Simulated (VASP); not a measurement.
# C in VASP: notebook, part 2 of 2

VASP 6.6.1.

## 3. Electric field gradients, PBE (equal xy, yz and zx shear strains of -2 %)

INCAR reads:

```
  ALGO = Normal
  EDIFF = 1E-8
  ENCUT = 520
  GGA = PE
  ISIF = 2
  ISMEAR = -1
  LASPH = True
  LCHARG = False
  LEFG = True
  LREAL = False
  LWAVE = False
  NBANDS = 8
  NELM = 60
  PREC = Accurate
  SIGMA = 0.03
```

KPOINTS reads:

```
k-points
0
Gamma
  15 15 15
```

POSCAR reads:

```
C
1.0
    1.7755632054     -0.0177556320     -0.0177556320
   -0.0177556320      1.7755632054     -0.0177556320
   -0.0177556320     -0.0177556320      1.7755632054
C
1
Direct
    0.0000000000      0.0000000000      0.0000000000
```

Potentials or basis: VASP PAW PBE potentials, release 64 (C).

Command:

```
cat potpaw_PBE.64/C/POTCAR > POTCAR
mpirun -np 1 vasp_std > vasp.out
```

OUTCAR:

```text
EDIFF = 1E-8
   ENCUT = 520
   GGA = PE
   ISIF = 2
   ISMEAR = -1
   LASPH = True
   LREAL = False
   NELM = 60
   PREC = Accurate

 ion  position               nearest neighbor table
   1  0.000  0.000  0.000-

  LATTYP: Found a trigonal (rhomboedric) cell.
 ALAT       =     1.7757407528
 COS(alpha) =    -0.0198960207

  Lattice vectors:

 A1 = (   1.7755632054,  -0.0177556320,  -0.0177556320)
 A2 = (  -0.0177556320,   1.7755632054,  -0.0177556320)
 A3 = (  -0.0177556320,  -0.0177556320,   1.7755632054)

Analysis of symmetry for initial positions (statically):
=====================================================================
 Subroutine PRICEL returns:
 Original cell was already a primitive cell.

 Routine SETGRP: Setting up the symmetry group for a
 trigonal (rhombohedral) supercell.

 Subroutine GETGRP returns: Found 12 space group operations
 (whereof 12 operations were pure point group operations)
 out of a pool of 12 trial point group operations.

The static configuration has the point symmetry D_3d.

Analysis of symmetry for dynamics (positions and initial velocities):
=====================================================================
 Subroutine PRICEL returns:
 Original cell was already a primitive cell.

 Routine SETGRP: Setting up the symmetry group for a
 trigonal (rhombohedral) supercell.

 Subroutine GETGRP returns: Found 12 space group operations
 (whereof 12 operations were pure point group operations)
 out of a pool of 12 trial point group operations.

The dynamic configuration has the point symmetry D_3d.

 Subroutine INISYM returns: Found 12 space group operations
 (whereof 12 operations are pure point group operations),
 and found     1 'primitive' translations

----------------------------------------------------------------------------------------

                                     Primitive cell

  volume of cell :       5.5960

  direct lattice vectors                    reciprocal lattice vectors
     1.775563205 -0.017755632 -0.017755632     0.563315380  0.005690054  0.005690054
    -0.017755632  1.775563205 -0.017755632     0.005690054  0.563315380  0.005690054
    -0.017755632 -0.017755632  1.775563205     0.005690054  0.005690054  0.563315380

  length of vectors
     1.775740753  1.775740753  1.775740753     0.563372852  0.563372852  0.563372852

  position of ions in fractional coordinates (direct lattice)
     0.000000000  0.000000000  0.000000000

  ion indices of the primitive-cell ions
   primitive index   ion index
                 1           1

----------------------------------------------------------------------------------------

 KPOINTS: k-points

Automatic generation of k-mesh.
 Grid dimensions read from file:
 generate k-points for:   15   15   15
[... 63 lines left out ...]
   NELM   =     60;   NELMIN=  2; NELMDL= -5     # of ELM steps
   EDIFF  = 0.1E-07   stopping-criterion for ELM
   LREAL  =      F    real-space projection
   EDIFFG = 0.1E-06   stopping-criterion for IOM
   NSW    =      0    number of steps for IOM
   IBRION =     -1    ionic relax: 0-MD 1-quasi-New 2-CG
   NFREE  =      0    steps in history (QN), initial steepest desc. (CG)
   ISIF   =      2    stress and relaxation
   ISYM   =      2    0-nonsym 1-usesym 2-fastsym
   POTIM  = 0.5000    time-step for ionic-motion
   TEBEG  =    0.0;   TEEND  =   0.0 temperature during run
   PSTRESS=    0.0 pullay stress
   NELECT =       4.0000    total number of electrons
   NUPDOWN=      -1.0000    fix difference up-down
   EMIN   =  10.00;   EMAX   =-10.00  energy-range for DOS
   EFERMI =   0.00;   METHOD = LEGACY
   ISMEAR =    -1;   SIGMA  =   0.03  broadening in eV -4-tet -1-fermi 0-gaus
   EFERMI_NEDOS =   21; number of points for ismear=-14 and -15
   IALGO  =     38    algorithm
   IMIX   =      4    mixing-type and parameters
     AMIX     =   0.40;   BMIX     =  1.00
     AMIX_MAG =   1.60;   BMIX_MAG =  1.00
  volume/ion in A,a.u.               =       5.60        37.76
  Fermi-wavevector in a.u.,A,eV,Ry     =   1.463757  2.766100 29.151646  2.142586
  Thomas-Fermi vector in A             =   2.579814
   LORBIT       =      0    0 simple, 1 ext, 2 COOP (PROOUT), +10 PAW based schemes
   GGA     = PE    functional components
   LHFCALC =     F    Hartree Fock is set to
   AEXX    =    0.0000 exact exchange contribution
   IVDW    =     0    specifies the selected vdW correction
   LEPSILON=     F    determine dielectric tensor
   LRPA    =     F    only Hartree local field effects (RPA)
 non-spin polarized calculation
  energy-cutoff  :      520.00
  volume of cell :        5.60
 maximum number of plane-waves:       159
 NGX is ok and might be reduce to    14
   NGX =  7   NGY =  7   NGZ =  7

 number of electron       4.0000000 magnetization

 Free energy of the ion-electron system (eV)
  ---------------------------------------------------
  ext. energy  EPLUGINS =         0.00000000
  ---------------------------------------------------
  free energy    TOTEN  =        -6.46023308 eV

  energy without entropy =       -6.45916920  energy(sigma->0) =       -6.45970114

 E-fermi :  10.6576     XC(G=0): -13.8132

 val. band max:       10.6566915502   @ k =  -0.4000  -0.4000   0.1333
 cond. band min:      10.6676675887   @ k =   0.4667   0.4000   0.2667
 fundamental gap:      0.0109760385
 Fermi energy:        10.6575605296

 k-point     1 :       0.0000    0.0000    0.0000
  band No.  band energies     occupation
      1     -11.2628      2.00000
      2      19.8869      0.00000
      3      20.2311      0.00000
      4      20.2311      0.00000
      5      36.2984      0.00000
      6      36.2984      0.00000
      7      41.8359      0.00000
      8      65.9623      0.00000
[... 243 lines left out ...]
 k-point    24 :       0.2000    0.1333   -0.0000
  band No.  band energies     occupation
      1      -8.9670      2.00000
      2      12.6658      0.00000
      3      17.5065      0.00000
      4      21.5396      0.00000
      5      40.2101      0.00000
      6      41.4021      0.00000
      7      46.3728      0.00000
      8      57.3899      0.00000

 [... further k-points ...]
[... 5 lines left out ...]
  --------------------------------------------------------------------------------------
  -------------------------------------------------------------------------------------
  Total        0.0066922      0.0066922      0.0066922      0.1939796      0.1939796      0.1939796
  in kB        1.9160200      1.9160200      1.9160200     55.5379068     55.5379068     55.5379068
  external PRESSURE =       1.9160200 kB  Pullay stress =       0.0000000 kB

 VOLUME and BASIS-vectors are now :
 -----------------------------------------------------------------------------
  energy-cutoff  :      520.00
  volume of cell :        5.60
      direct lattice vectors                 reciprocal lattice vectors
     1.775563205 -0.017755632 -0.017755632     0.563315380  0.005690054  0.005690054
    -0.017755632  1.775563205 -0.017755632     0.005690054  0.563315380  0.005690054
    -0.017755632 -0.017755632  1.775563205     0.005690054  0.005690054  0.563315380

 POSITION                                       TOTAL-FORCE (eV/Angst)
 -----------------------------------------------------------------------------------
      0.00000      0.00000      0.00000        -0.000000      0.000000      0.000000
 -----------------------------------------------------------------------------------
    total drift:                               -0.000000     -0.000000     -0.000000

  FREE ENERGIE OF THE ION-ELECTRON SYSTEM (eV)
  ---------------------------------------------------
  free  energy   TOTEN  =        -6.4602330814 eV

  energy  without entropy=       -6.4591691966  energy(sigma->0) =       -6.45970114

 Electric field gradients (V/A^2)
---------------------------------------------------------------------
 ion       V_xx      V_yy      V_zz      V_xy      V_xz      V_yz
---------------------------------------------------------------------
   1       0.000    -0.000    -0.000     0.613     0.613     0.613
---------------------------------------------------------------------

 Electric field gradients after diagonalization (V/A^2)
 (convention: |V_zz| > |V_xx| > |V_yy|)
----------------------------------------------------------------------
 ion       V_xx      V_yy      V_zz     asymmetry (V_yy - V_xx)/ V_zz
----------------------------------------------------------------------
   1      -0.613    -0.613     1.226       0.000
----------------------------------------------------------------------

           NMR quadrupolar parameters

 Cq : quadrupolar parameter    Cq=e*Q*V_zz/h
 eta: asymmetry parameters     (V_yy - V_xx)/ V_zz
 Q  : nuclear electric quadrupole moment in mb (millibarn)
----------------------------------------------------------------------
 ion       Cq(MHz)       eta       Q (mb)
----------------------------------------------------------------------
   1       0.003       0.000       1.000
----------------------------------------------------------------------
```

OSZICAR:

```text
N       E                     dE             d eps       ncg     rms          rms(c)
DAV:   1    -0.489878925030E+01   -0.48988E+01   -0.26438E+03  6312   0.502E+02
DAV:   2    -0.646508806733E+01   -0.15663E+01   -0.14935E+01  7112   0.289E+01
DAV:   3    -0.646912773703E+01   -0.40397E-02   -0.40392E-02  6640   0.151E+00
DAV:   4    -0.646912832337E+01   -0.58634E-06   -0.58565E-06  8112   0.175E-02
DAV:   5    -0.646912832402E+01   -0.64614E-09   -0.55980E-10  6600   0.970E-05    0.192E+00
DAV:   6    -0.645987743869E+01    0.92509E-02   -0.10105E-02  6248   0.656E-01    0.119E+00
DAV:   7    -0.646010427701E+01   -0.22684E-03   -0.14814E-02  6168   0.857E-01    0.139E-01
DAV:   8    -0.646023387247E+01   -0.12960E-03   -0.25033E-04  5928   0.123E-01    0.188E-02
DAV:   9    -0.646023248674E+01    0.13857E-05   -0.17339E-05  7344   0.285E-02    0.851E-03
DAV:  10    -0.646023312506E+01   -0.63832E-06   -0.44582E-07  6104   0.556E-03    0.926E-04
DAV:  11    -0.646023310120E+01    0.23865E-07   -0.23589E-08  6848   0.130E-03    0.192E-04
DAV:  12    -0.646023308137E+01    0.19826E-07   -0.14977E-09  5344   0.347E-04    0.238E-05
DAV:  13    -0.646023308142E+01   -0.51443E-10   -0.16656E-11  3056   0.333E-05
   1 F= -.64602331E+01 E0= -.64597011E+01  d E =-.106388E-02
```

stdout:

```text
POSCAR found type information on POSCAR C
 POSCAR found :  1 types and       1 ions
 scaLAPACK will be used
 LDA part: xc-table for (Slater+PW92), standard interpolation
 POSCAR, INCAR and KPOINTS ok, starting setup
 FFT: planning ... GRIDC
 FFT: planning ... GRID_SOFT
 FFT: planning ... GRID
 WAVECAR not read
 entering main loop
ion   1
```

Run time: 11 s. Hardware: 1 thread of Intel Xeon 8259CL, shared host; peak memory 0.11 GiB.

What came out:

| Quantity | Value |
| --- | --- |
| Free energy | -6.4602 eV |
| Pressure | 0.2 GPa |
| Band gap on the k mesh | zero (band 2 reaches 19.89 eV, above the bottom of band 3 at 8.56 eV) |

Levels at points of the mesh, in eV from the Fermi level:
```tsv
k point	band 1	band 2	band 3	band 4	band 5	band 6	band 7
(0.00, 0.00, 0.00)	-21.92	9.23	9.57	9.57	25.64	25.64	31.18
```

Electric field gradients, principal values (V/Å²):
```
atom   least  middle  greatest (by size)
 1 C  -0.613  -0.613               1.226
```

Caveat: the cell differs from its parent crystal (equal xy, yz and zx shear strains of -2 %); without QUAD_EFG the Cq values of the log hold for a quadrupole moment of 1 mb, not for the nuclei.
